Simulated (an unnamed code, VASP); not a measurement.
CSO in VASP and in the unnamed code

```xyz
3
Lattice="3.2940 1.9018 2.0235 -3.2940 1.9018 2.0235 0.0000 -3.8036 2.0235" Properties=species:S:1:pos:R:3 pbc="T T T"
C     0.0000    0.0000    4.8425
S     0.0000    0.0000    3.2842
O     0.0000    0.0000    6.0189
```

Alike in both runs: task single point; functional LDA; k mesh 4 × 4 × 4; no spin polarisation.

```csv
,VASP,unnamed code
version,VASP 6.6.1,unnamed code
potentials or method,"VASP PAW LDA potentials, release 64 (C, S, O), cutoff 600 eV","plane waves, PAW"
occupations,"gaussian, width 0.01 eV",fixed
valence electrons in the cell,16,16
```

The unnamed code gave:

| Property | Result |
| --- | --- |
| gap on the k mesh at the Fermi level (eV) | 4.86 |

Question: Estimate VASP's values.

Answer: gap on the k mesh at the Fermi level (eV): 4.87.

LDA's correlation is that of Perdew and Zunger in VASP and of Perdew and Wang (1992) in the unnamed code.

Noted on VASP's run: the standard files for N, O and F lose accuracy on very short bonds.
